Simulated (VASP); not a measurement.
The system is Ta3Sb.

```
CELL_PARAMETERS angstrom
5.26500 0.00000 0.00000
0.00000 5.26500 0.00000
0.00000 0.00000 5.26500
ATOMIC_POSITIONS crystal
Ta 0.25000 0.00000 0.50000
Ta 0.50000 0.75000 0.00000
Ta 0.75000 0.00000 0.50000
Ta 0.50000 0.25000 0.00000
Ta 0.00000 0.50000 0.75000
Ta 0.00000 0.50000 0.25000
Sb 0.00000 0.00000 0.00000
Sb 0.50000 0.50000 0.50000
```

```yaml
Program: VASP 6.6.1
Task: relaxation of cell and atoms
Functional: LDA
Potentials_or_basis: VASP PAW LDA potentials, release 64 (Ta_pv, Sb)
Cutoff: 600 eV
k_mesh: 8 × 8 × 8
Occupations: gaussian, width 0.1 eV
Spin: no spin polarisation
```

At the start: pressure -6.4 GPa; volume 18.24 Å³/atom.

Problem. How do energy, volume and symmetry change on relaxing?

Solution. Over 4 steps the energy falls by 11.8 meV/atom and the volume is 17.67 Å³/atom (-3.1 %); space group Pm-3n (No. 223, to 0.1 Å) before and after.

Step by step:
```csv
step,energy change (eV),largest force (eV/Å),pressure (GPa),volume (Å³)
1,0.0000,0.0000,-6.36,145.95
2,0.4580,0.0000,18.61,131.17
3,-0.0942,0.0000,-0.17,141.46
4,-0.0943,0.0000,-0.04,141.35
```

Final structure:
```
CELL_PARAMETERS angstrom
5.20918 0.00000 0.00000
0.00000 5.20918 0.00000
0.00000 0.00000 5.20918
ATOMIC_POSITIONS crystal
Ta 0.25000 0.00000 0.50000
Ta 0.50000 0.75000 0.00000
Ta 0.75000 0.00000 0.50000
Ta 0.50000 0.25000 0.00000
Ta 0.00000 0.50000 0.75000
Ta 0.00000 0.50000 0.25000
Sb 0.00000 0.00000 0.00000
Sb 0.50000 0.50000 0.50000
```

Timing: the LDA cell relaxation behind this (8 atoms in its input) needed 8.4 min (wall time) on one MPI rank of Intel Xeon 6975P-C (Granite Rapids). Command: `mpirun -np 1 vasp_std > vasp.out`. The host was shared, so the time is rough.
